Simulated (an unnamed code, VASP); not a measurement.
Two plane-wave programs on WSe2

The input INCAR:

```
PREC = Accurate
ENCUT = 400
EDIFF = 1E-6
ISMEAR = 0
SIGMA = 0.04
LREAL = F
LASPH = T
NELM = 120
ALGO = Normal
ISIF = 2
LWAVE = F
LCHARG = F
LDIPOL = T
IDIPOL = 3
DIPOL = 0.5 0.5 0.419
GGA = PS
IVDW = 13
NBANDS = 20
GGA_COMPAT = F
NELMDL = -8
```

File KPOINTS:

```
Automatic mesh
0
Gamma
  12 12 1
```

Contents of POSCAR:

```
WSe2
1.0
    3.3030855975      0.0000000000      0.0000000000
   -1.6515427988      2.8605560383      0.0000000000
    0.0000000000      0.0000000000     21.5600000000
Se W
2 1
Direct
    0.6666666667      0.3333333333      0.3426220988
    0.6666666667      0.3333333333      0.4963755098
    0.3333333333      0.6666666667      0.4194943892
```

Input for the unnamed code:

```yaml
crystal:
  lattice:
    - [3.3030855975, 0.0, 0.0]
    - [-1.6515427988, 2.8605560383, 0.0]
    - [0.0, 0.0, 21.56]
  atoms:
    - { symbol: Se, position: [0.6666666667, 0.3333333333, 0.3426220988] }
    - { symbol: W, position: [0.3333333333, 0.6666666667, 0.4194943892] }
    - { symbol: Se, position: [0.6666666667, 0.3333333333, 0.4963755098] }
basis:
  ecutwfc: 420
kpoints:
  mp_grid: { grid: [12, 12, 1] }
hamiltonian:
  xc: pbesol
  dispersion: d4
  pseudopotentials: { kind: paw, paw: { folder: soft_1 } }
scf:
  occupations: { method: gaussian, width: 0.04 }
  n_extra_bands: 7
  max_iter: 160
output:
  forces: true
  eigenvalues: true
  write_density: true
  write_potential: true
  elf: true
  volumetric_format: npy
efield:
  axis: 3
  dipole_correction: true
```

Alike in both runs: task single point; functional PBEsol; dispersion D4; k mesh 12 × 12 × 1; occupations gaussian, width 0.04 eV; no spin polarisation.

|  | VASP | unnamed code |
| --- | --- | --- |
| version | VASP 6.6.1 | unnamed code |
| potentials or method | VASP PAW PBE potentials, release 64 (Se, W_sv), cutoff 400 eV | scalar-relativistic, plane waves, PAW |
| valence electrons in the cell | 26 | 46 |

VASP gave:

* gap on the k mesh at the Fermi level (eV): 1.55
* least direct gap on the mesh (eV): 1.55
* rms of the force components (eV/Å): 0.031

Question: Estimate the unnamed code's values.

Answer: gap on the k mesh at the Fermi level (eV): 1.55; least direct gap on the mesh (eV): 1.55; rms of the force components (eV/Å): 0.003.

VASP's potentials were made for PBE, not for PBEsol, and the unnamed code warns of the same on its side. VASP's potentials hold 26 valence electrons a cell and the unnamed code's 46, so a difference there can come from the potentials and not from the codes.

Spin-orbit coupling is off throughout.

How long it took:

|  | unnamed code | VASP |
| --- | --- | --- |
| wall time | 9.1 s | not given |
| run on | 2 threads | 1 core |
| processor | Arm Neoverse V2 | Intel Xeon 8259CL |
| launch command | `dft run input.yaml --threads 2 --pin off --max-ram 5120MiB --backend cpu --events-out ev --progress --plain --runs-dir out` | `mpirun -np 1 vasp_std > vasp.out` |

Each time is that of a single run on a shared host, so it is rough. A run may also have computed things that aren't shown. The unnamed code was a development build.
